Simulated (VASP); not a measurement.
# TaF3 (Pm-3m) in VASP: further runs

Runs on TaF3. Level: PBE. Tasks: relaxation of cell and atoms, single point.

Program: VASP 6.6.1. These are calculated values, not measurements. Logs are shortened: lines on timing, memory, paths and dates and some standing lists are left out, and cuts for length are marked.

## (1) The cell of the first run

It takes space group Pm-3m (No. 221, cubic). The conventional cell has a = 3.933 Å, b = 3.933 Å, c = 3.933 Å, α = 90.00°, β = 90.00°, γ = 90.00°. Within 2.6 Å of Ta (site symmetry m-3m) lie 6 F at 1.97 Å. F (site symmetry 4/mmm) has 2 Ta at 1.97 Å within 2.6 Å.

## (2) Relaxation of cell and atoms, PBE

INCAR

```
PREC = Accurate ; ENCUT = 600
EDIFF = 1E-7 ; ISMEAR = -1
SIGMA = 0.0573 ; LREAL = F
LASPH = T ; NELM = 120
ALGO = Normal ; ISIF = 3
LWAVE = F ; LCHARG = F
GGA = PE ; IBRION = 2
NSW = 60 ; EDIFFG = -0.01
GGA_COMPAT = F ; NELMIN = 4
```

KPOINTS

```
regular mesh
0
Gamma
  5 5 5
```

POSCAR

```
TaF3
1.0
    3.9332545000      0.0000000000      0.0000000000
    0.0000000000      3.9332545000      0.0000000000
    0.0000000000      0.0000000000      3.9332545000
Ta F
1 3
Direct
    0.0000000000      0.0000000000      0.0000000000
    0.5000000000      0.0000000000      0.0000000000
    0.0000000000      0.5000000000      0.0000000000
    0.0000000000      0.0000000000      0.5000000000
```

Potentials or basis: VASP PAW PBE potentials, release 64 (Ta_pv, F).

Started as:

```console
$ cat potpaw_PBE.64/Ta_pv/POTCAR potpaw_PBE.64/F/POTCAR > POTCAR
$ mpirun -np 1 vasp_std > vasp.out
```

OUTCAR:

```text
PREC = Accurate
   ENCUT = 600
   EDIFF = 1E-7
   ISMEAR = -1
   LREAL = F
   LASPH = T
   NELM = 120
   ISIF = 3
   GGA = PE
   IBRION = 2
   NSW = 60
   EDIFFG = -0.01
   NELMIN = 4

 ion  position               nearest neighbor table
   1  0.000  0.000  0.000-   2 1.97   3 1.97   4 1.97   4 1.97   3 1.97   2 1.97
   2  0.500  0.000  0.000-   1 1.97   1 1.97
   3  0.000  0.500  0.000-   1 1.97   1 1.97
   4  0.000  0.000  0.500-   1 1.97   1 1.97

  LATTYP: Found a simple cubic cell.
 ALAT       =     3.9332545000

  Lattice vectors:

 A1 = (   3.9332545000,   0.0000000000,   0.0000000000)
 A2 = (   0.0000000000,   3.9332545000,   0.0000000000)
 A3 = (   0.0000000000,   0.0000000000,   3.9332545000)

Analysis of symmetry for initial positions (statically):
=====================================================================
 Subroutine PRICEL returns:
 Original cell was already a primitive cell.

 Routine SETGRP: Setting up the symmetry group for a
 simple cubic supercell.

 Subroutine GETGRP returns: Found 48 space group operations
 (whereof 48 operations were pure point group operations)
 out of a pool of 48 trial point group operations.

The static configuration has the point symmetry O_h .

Analysis of symmetry for dynamics (positions and initial velocities):
=====================================================================
 Subroutine PRICEL returns:
 Original cell was already a primitive cell.

 Routine SETGRP: Setting up the symmetry group for a
 simple cubic supercell.

 Subroutine GETGRP returns: Found 48 space group operations
 (whereof 48 operations were pure point group operations)
 out of a pool of 48 trial point group operations.

The dynamic configuration has the point symmetry O_h .

 Subroutine INISYM returns: Found 48 space group operations
 (whereof 48 operations are pure point group operations),
 and found     1 'primitive' translations

----------------------------------------------------------------------------------------

                                     Primitive cell

  volume of cell :      60.8494

  direct lattice vectors                    reciprocal lattice vectors
     3.933254500  0.000000000  0.000000000     0.254242384  0.000000000  0.000000000
     0.000000000  3.933254500  0.000000000     0.000000000  0.254242384  0.000000000
[... 62 lines left out ...]
   NGX,Y,Z   is equivalent  to a cutoff of  13.53, 13.53, 13.53 a.u.
   NGXF,Y,Z  is equivalent  to a cutoff of  27.05, 27.05, 27.05 a.u.
 SYSTEM =  unknown system
   PREC   = accura    normal or accurate (medium, high low for compatibility)
   ISTART =      0    job   : 0-new  1-cont  2-samecut
   ICHARG =      2    charge: 1-file 2-atom 10-const
   ISPIN  =      1    spin polarized calculation?
   LNONCOLLINEAR =      F non collinear calculations
   LSORBIT =      F    spin-orbit coupling
   LASPH  =      T    aspherical Exc in radial PAW
   ENCUT  =  600.0 eV  44.10 Ry    6.64 a.u.   7.86  7.86  7.86*2*pi/ulx,y,z
   NELM   =    120;   NELMIN=  4; NELMDL= -5     # of ELM steps
   EDIFF  = 0.1E-06   stopping-criterion for ELM
   LREAL  =      F    real-space projection
   EDIFFG = -.1E-01   stopping-criterion for IOM
   NSW    =     60    number of steps for IOM
   IBRION =      2    ionic relax: 0-MD 1-quasi-New 2-CG
   NFREE  =      1    steps in history (QN), initial steepest desc. (CG)
   ISIF   =      3    stress and relaxation
   ISYM   =      2    0-nonsym 1-usesym 2-fastsym
   POTIM  = 0.5000    time-step for ionic-motion
   TEBEG  =    0.0;   TEEND  =   0.0 temperature during run
   PSTRESS=    0.0 pullay stress
   NELECT =      32.0000    total number of electrons
   NUPDOWN=      -1.0000    fix difference up-down
   EMIN   =  10.00;   EMAX   =-10.00  energy-range for DOS
   EFERMI =   0.00;   METHOD = LEGACY
   ISMEAR =    -1;   SIGMA  =   0.06  broadening in eV -4-tet -1-fermi 0-gaus
   EFERMI_NEDOS =   21; number of points for ismear=-14 and -15
   IALGO  =     38    algorithm
   IMIX   =      4    mixing-type and parameters
     AMIX     =   0.40;   BMIX     =  1.00
     AMIX_MAG =   1.60;   BMIX_MAG =  1.00
  volume/ion in A,a.u.               =      15.21       102.66
  Fermi-wavevector in a.u.,A,eV,Ry     =   1.321416  2.497113 23.757667  1.746139
  Thomas-Fermi vector in A             =   2.451171
   LORBIT       =      0    0 simple, 1 ext, 2 COOP (PROOUT), +10 PAW based schemes
   GGA     = PE    functional components
   LHFCALC =     F    Hartree Fock is set to
   AEXX    =    0.0000 exact exchange contribution
   IVDW    =     0    specifies the selected vdW correction
   LEPSILON=     F    determine dielectric tensor
   LRPA    =     F    only Hartree local field effects (RPA)
 conjugate gradient relaxation of ions
 non-spin polarized calculation
  energy-cutoff  :      600.00
  volume of cell :       60.85
 maximum number of plane-waves:      2043
 NGX is ok and might be reduce to    32

--------------------------------------- Ionic step        1  -------------------------------------------

 number of electron      31.9999971 magnetization

 Free energy of the ion-electron system (eV)
  ---------------------------------------------------
  ext. energy  EPLUGINS =         0.00000000
  ---------------------------------------------------
  free energy    TOTEN  =       -26.27159930 eV

  energy without entropy =      -26.24304566  energy(sigma->0) =      -26.25732248

------------------------ aborting loop because EDIFF is reached ----------------------------------------

  FORCE on cell =-STRESS in cart. coord.  units (eV):
  Direction    XX          YY          ZZ          XY          YZ          ZX
  --------------------------------------------------------------------------------------
  -------------------------------------------------------------------------------------
  Total        7.9431041      7.9431041      7.9431041      0.0000000     -0.0000000      0.0000000
  in kB      209.1436554    209.1436554    209.1436554      0.0000000     -0.0000000      0.0000000
  external PRESSURE =     209.1436554 kB  Pullay stress =       0.0000000 kB
[... 101 lines left out ...]
--------------------------------------- Ionic step        4  -------------------------------------------

 number of electron      32.0000027 magnetization

 Free energy of the ion-electron system (eV)
  ---------------------------------------------------
  ext. energy  EPLUGINS =         0.00000000
  ---------------------------------------------------
  free energy    TOTEN  =       -26.80334022 eV

  energy without entropy =      -26.76922074  energy(sigma->0) =      -26.78628048

 E-fermi :   3.2241     XC(G=0):  -8.2938

 val. band max:        3.1676480732   @ k =   0.4000   0.2000   0.2000
 cond. band min:       3.4063578302   @ k =   0.4000   0.0000   0.0000
 fundamental gap:      0.2387097569
 Fermi energy:         3.2241058801

 k-point     1 :       0.0000    0.0000    0.0000
  band No.  band energies     occupation
      1     -33.6766      2.00000
      2     -33.6766      2.00000
      3     -33.6766      2.00000
      4     -24.3857      2.00000
      5     -24.1031      2.00000
      6     -24.1031      2.00000
[... 250 lines left out ...]
  FREE ENERGIE OF THE ION-ELECTRON SYSTEM (eV)
  ---------------------------------------------------
  free  energy   TOTEN  =       -26.8033402247 eV

  energy  without entropy=      -26.7692207380  energy(sigma->0) =      -26.78628048

 reached required accuracy - stopping structural energy minimisation
```

CONTCAR:

```text
TaF3
   1.00000000000000
     4.1235804540756718    0.0000000000000000    0.0000000000000000
     0.0000000000000000    4.1235804540756718   -0.0000000000000000
     0.0000000000000000   -0.0000000000000000    4.1235804540756718
  Ta              F
     1     3
Direct
     0.0000000000000000    0.0000000000000000    0.0000000000000000
     0.5000000000000000    0.0000000000000000    0.0000000000000000
     0.0000000000000000    0.5000000000000000    0.0000000000000000
     0.0000000000000000    0.0000000000000000    0.5000000000000000

  0.00000000E+00  0.00000000E+00  0.00000000E+00
  0.00000000E+00  0.00000000E+00  0.00000000E+00
  0.00000000E+00  0.00000000E+00  0.00000000E+00
  0.00000000E+00  0.00000000E+00  0.00000000E+00
```

Run time: 43 s. Hardware: 1 thread of Intel Xeon (Emerald Rapids), shared host; peak memory 0.19 GiB.

What came out:

```
Free energy                           : -26.8033 eV
Relaxed volume                        : 17.53 Å³/atom
Relaxed cell                          : a = 4.124 Å, b = 4.124 Å, c = 4.124 Å, α = 90.00°, β = 90.00°, γ = 90.00°
Space group after relaxing (to 0.1 Å) : Pm-3m (No. 221)
Energy gained by relaxing             : 132.9 meV/atom
Ionic steps                           : 4
Pressure after relaxing               : 0.1 GPa
Band gap on the k mesh                : zero (bands 16 and 17 overlap by 1.97 eV)
```

The path:
| step | energy change (eV) | largest force (eV/Å) | pressure (GPa) | volume (Å³) |
| --- | --- | --- | --- | --- |
| 1 | 0.0000 | 0.0000 | 20.91 | 60.85 |
| 2 | -0.1682 | 0.0000 | -10.49 | 80.07 |
| 3 | -0.5316 | 0.0000 | -0.23 | 70.32 |
| 4 | -0.5317 | 0.0000 | 0.06 | 70.12 |

Final structure:
```
Ta F
1.0
     4.12358    0.00000    0.00000
     0.00000    4.12358    0.00000
     0.00000    0.00000    4.12358
Ta F
1 3
Direct
  0.00000 0.00000 0.00000
  0.50000 0.00000 0.00000
  0.00000 0.50000 0.00000
  0.00000 0.00000 0.50000
```

Levels at points of the mesh, in eV from the Fermi level:
```
           k point  band 14  band 15  band 16  band 17  band 18  band 19
(0.00, 0.00, 0.00)    -8.01    -8.01    -0.88    -0.88    -0.88    -0.07
```

Caveat: the volume moved by over 15 % at a fixed basis, so the end points are rough; spin-orbit coupling is left out, which moves the levels of the heavy elements. PBE usually gives volumes a little too large and moduli too small.

## (3) Single point, PBE

This run uses another cell than the first one, of 17.53 Å³/atom.

INCAR

```
SYSTEM = TaF3
  PREC = Accurate
  ENCUT = 600
  EDIFF = 1E-6
  ISMEAR = -1
  SIGMA = 0.0573
  LREAL = .FALSE.
  LASPH = .TRUE.
  NELM = 120
  ALGO = Normal
  ISIF = 2
  LWAVE = .FALSE.
  LCHARG = .FALSE.
  GGA = PE
  NBANDS = 24
  GGA_COMPAT = .FALSE.
```

KPOINTS

```
Automatic mesh
0
G
  5 5 5
  0 0 0
```

POSCAR

```
TaF3
1.0
    4.1236524456      0.0000000000      0.0000000000
    0.0000000000      4.1236524456      0.0000000000
    0.0000000000      0.0000000000      4.1236524456
Ta F
1 3
Direct
    0.0000000000      0.0000000000      0.0000000000
    0.5000000000      0.0000000000      0.0000000000
    0.0000000000      0.5000000000      0.0000000000
    0.0000000000      0.0000000000      0.5000000000
```

Potentials or basis: VASP PAW PBE potentials, release 64 (Ta_pv, F).

Started as:

```console
$ cat potpaw_PBE.64/Ta_pv/POTCAR potpaw_PBE.64/F/POTCAR > POTCAR
$ mpirun -np 1 vasp_std > vasp.out
```

OUTCAR:

```text
SYSTEM = TaF3
   PREC = Accurate
   ENCUT = 600
   EDIFF = 1E-6
   ISMEAR = -1
   LREAL = .FALSE.
   LASPH = .TRUE.
   NELM = 120
   ISIF = 2
   GGA = PE

 ion  position               nearest neighbor table
   1  0.000  0.000  0.000-   2 2.06   3 2.06   4 2.06   4 2.06   3 2.06   2 2.06
   2  0.500  0.000  0.000-   1 2.06   1 2.06
   3  0.000  0.500  0.000-   1 2.06   1 2.06
   4  0.000  0.000  0.500-   1 2.06   1 2.06

  LATTYP: Found a simple cubic cell.
 ALAT       =     4.1236524456

  Lattice vectors:

 A1 = (   4.1236524456,   0.0000000000,   0.0000000000)
 A2 = (   0.0000000000,   4.1236524456,   0.0000000000)
 A3 = (   0.0000000000,   0.0000000000,   4.1236524456)

Analysis of symmetry for initial positions (statically):
=====================================================================
 Subroutine PRICEL returns:
 Original cell was already a primitive cell.

 Routine SETGRP: Setting up the symmetry group for a
 simple cubic supercell.

 Subroutine GETGRP returns: Found 48 space group operations
 (whereof 48 operations were pure point group operations)
 out of a pool of 48 trial point group operations.

The static configuration has the point symmetry O_h .

Analysis of symmetry for dynamics (positions and initial velocities):
=====================================================================
 Subroutine PRICEL returns:
 Original cell was already a primitive cell.

 Routine SETGRP: Setting up the symmetry group for a
 simple cubic supercell.

 Subroutine GETGRP returns: Found 48 space group operations
 (whereof 48 operations were pure point group operations)
 out of a pool of 48 trial point group operations.

The dynamic configuration has the point symmetry O_h .

 Subroutine INISYM returns: Found 48 space group operations
 (whereof 48 operations are pure point group operations),
 and found     1 'primitive' translations

[... 100 lines left out ...]
   IALGO  =     38    algorithm
   IMIX   =      4    mixing-type and parameters
     AMIX     =   0.40;   BMIX     =  1.00
     AMIX_MAG =   1.60;   BMIX_MAG =  1.00
  volume/ion in A,a.u.               =      17.53       118.30
  Fermi-wavevector in a.u.,A,eV,Ry     =   1.260403  2.381816 21.614430  1.588616
  Thomas-Fermi vector in A             =   2.393914
   LORBIT       =      0    0 simple, 1 ext, 2 COOP (PROOUT), +10 PAW based schemes
   GGA     = PE    functional components
   LHFCALC =     F    Hartree Fock is set to
   AEXX    =    0.0000 exact exchange contribution
   IVDW    =     0    specifies the selected vdW correction
   LEPSILON=     F    determine dielectric tensor
   LRPA    =     F    only Hartree local field effects (RPA)
 non-spin polarized calculation
  energy-cutoff  :      600.00
  volume of cell :       70.12
 maximum number of plane-waves:      2356
 NGX is ok and might be reduce to    36

 number of electron      31.9999984 magnetization

 Free energy of the ion-electron system (eV)
  ---------------------------------------------------
  ext. energy  EPLUGINS =         0.00000000
  ---------------------------------------------------
  free energy    TOTEN  =       -26.82184456 eV

  energy without entropy =      -26.78770748  energy(sigma->0) =      -26.80477602

 E-fermi :   3.2229     XC(G=0):  -8.2937

 val. band max:        3.1664250517   @ k =   0.4000   0.2000   0.2000
 cond. band min:       3.4049790218   @ k =   0.4000   0.0000   0.0000
 fundamental gap:      0.2385539701
 Fermi energy:         3.2228648279

 k-point     1 :       0.0000    0.0000    0.0000
  band No.  band energies     occupation
      1     -33.6779      2.00000
      2     -33.6779      2.00000
      3     -33.6779      2.00000
      4     -24.3873      2.00000
      5     -24.1055      2.00000
      6     -24.1055      2.00000
[... 259 lines left out ...]
     23      10.1815      0.00000
     24      10.1815      0.00000

------------------------ aborting loop because EDIFF is reached ----------------------------------------

  FORCE on cell =-STRESS in cart. coord.  units (eV):
  Direction    XX          YY          ZZ          XY          YZ          ZX
  --------------------------------------------------------------------------------------
  -------------------------------------------------------------------------------------
  Total       -0.0287704     -0.0287704     -0.0287704     -0.0000000      0.0000000     -0.0000000
  in kB       -0.6573708     -0.6573708     -0.6573708     -0.0000000      0.0000000     -0.0000000
  external PRESSURE =      -0.6573708 kB  Pullay stress =       0.0000000 kB

 VOLUME and BASIS-vectors are now :
 -----------------------------------------------------------------------------
  energy-cutoff  :      600.00
  volume of cell :       70.12
      direct lattice vectors                 reciprocal lattice vectors
     4.123652446  0.000000000  0.000000000     0.242503463  0.000000000  0.000000000
     0.000000000  4.123652446  0.000000000     0.000000000  0.242503463  0.000000000
     0.000000000  0.000000000  4.123652446     0.000000000  0.000000000  0.242503463

 POSITION                                       TOTAL-FORCE (eV/Angst)
 -----------------------------------------------------------------------------------
      0.00000      0.00000      0.00000         0.000000      0.000000      0.000000
      2.06183      0.00000      0.00000         0.000000      0.000000      0.000000
      0.00000      2.06183      0.00000         0.000000      0.000000      0.000000
      0.00000      0.00000      2.06183         0.000000      0.000000      0.000000
 -----------------------------------------------------------------------------------
    total drift:                                0.000000      0.000000     -0.000000

  FREE ENERGIE OF THE ION-ELECTRON SYSTEM (eV)
  ---------------------------------------------------
  free  energy   TOTEN  =       -26.8218445572 eV

  energy  without entropy=      -26.7877074763  energy(sigma->0) =      -26.80477602
```

OSZICAR:

```text
N       E                     dE             d eps       ncg     rms          rms(c)
DAV:   1     0.268548540682E+03    0.26855E+03   -0.19131E+04   480   0.141E+03
DAV:   2    -0.153031929673E+02   -0.28385E+03   -0.27412E+03   616   0.369E+02
DAV:   3    -0.291639426451E+02   -0.13861E+02   -0.13729E+02   568   0.814E+01
DAV:   4    -0.292876824187E+02   -0.12374E+00   -0.12364E+00   536   0.859E+00
DAV:   5    -0.292889229102E+02   -0.12405E-02   -0.12404E-02   584   0.843E-01    0.203E+01
DAV:   6    -0.268347442692E+02    0.24542E+01   -0.93290E+00   520   0.255E+01    0.967E+00
DAV:   7    -0.268181562216E+02    0.16588E-01   -0.29087E-01   512   0.459E+00    0.656E+00
DAV:   8    -0.268234355449E+02   -0.52793E-02   -0.49424E-02   496   0.223E+00    0.141E+00
DAV:   9    -0.268210555602E+02    0.23800E-02   -0.94042E-03   584   0.780E-01    0.403E-01
DAV:  10    -0.268217825431E+02   -0.72698E-03   -0.69514E-04   488   0.244E-01    0.466E-02
DAV:  11    -0.268218469718E+02   -0.64429E-04   -0.12321E-04   480   0.828E-02    0.248E-02
DAV:  12    -0.268218444597E+02    0.25120E-05   -0.13389E-05   592   0.342E-02    0.419E-03
DAV:  13    -0.268218445572E+02   -0.97512E-07   -0.96257E-07   384   0.814E-03
   1 F= -.26821845E+02 E0= -.26804776E+02  d E =-.341371E-01
```

stdout:

```text
POSCAR found type information on POSCAR TaF
 POSCAR found :  2 types and       4 ions
 scaLAPACK will be used
 LDA part: xc-table for (Slater+PW92), standard interpolation
 POSCAR, INCAR and KPOINTS ok, starting setup
 FFT: planning ... GRIDC
 FFT: planning ... GRID_SOFT
 FFT: planning ... GRID
 WAVECAR not read
 entering main loop
```

It took 17 s on 1 thread of Intel Xeon (Emerald Rapids), shared host; peak memory 0.21 GiB.

What came out:

```
Free energy            : -26.8218 eV
Pressure               : -0.1 GPa
Band gap on the k mesh : zero (bands 16 and 17 overlap by 1.97 eV)
```

Caveat: spin-orbit coupling is left out, which moves the levels of the heavy elements.

The gap in the log of VASP goes by the Fermi energy; the results here count the filled bands.